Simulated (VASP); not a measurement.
A run of VASP 6.6.1 is set up as follows.

Contents of INCAR:

```
SYSTEM = Pd
PREC = Accurate
ENCUT = 520
EDIFF = 1E-7
ISMEAR = -1
SIGMA = 0.05
LREAL = .False.
LASPH = .True.
NELM = 150
ALGO = Normal
ISIF = 2
LWAVE = .False.
LCHARG = .False.
ISPIN = 2
MAGMOM = 0.458 0.458
LORBIT = 11
LMAXMIX = 4
GGA = PE
NBANDS = 21
```

Contents of KPOINTS:

```
regular mesh
0
Gamma
  15 15 15
  0 0 0
```

POSCAR

```
Pd
1.0
    0.0000000000      2.7830904085      2.7830904085
    2.7830904085      0.0000000000      2.7830904085
    2.7830904085      2.7830904085      0.0000000000
Pd
2
Direct
    0.1250000000      0.1250000000      0.1250000000
    0.8750000000      0.8750000000      0.8750000000
```

Potentials or basis: VASP PAW PBE potentials, release 64 (Pd).

Launch:

```sh
$ cat potpaw_PBE.64/Pd/POTCAR > POTCAR
$ mpirun -np 1 vasp_std > vasp.out
```

(1) Predict the site moments.

(2) Predict the pressure.

Answers

(1) Pd +0.47 μB.

(2) 11.4 GPa.

Caveat: the cell stands under pressure.

Timing: the PBE single point behind this (2 atoms in its input) needed 2 min (wall time) on one MPI rank of Intel Xeon 8481C. The host was shared, so the time is rough.
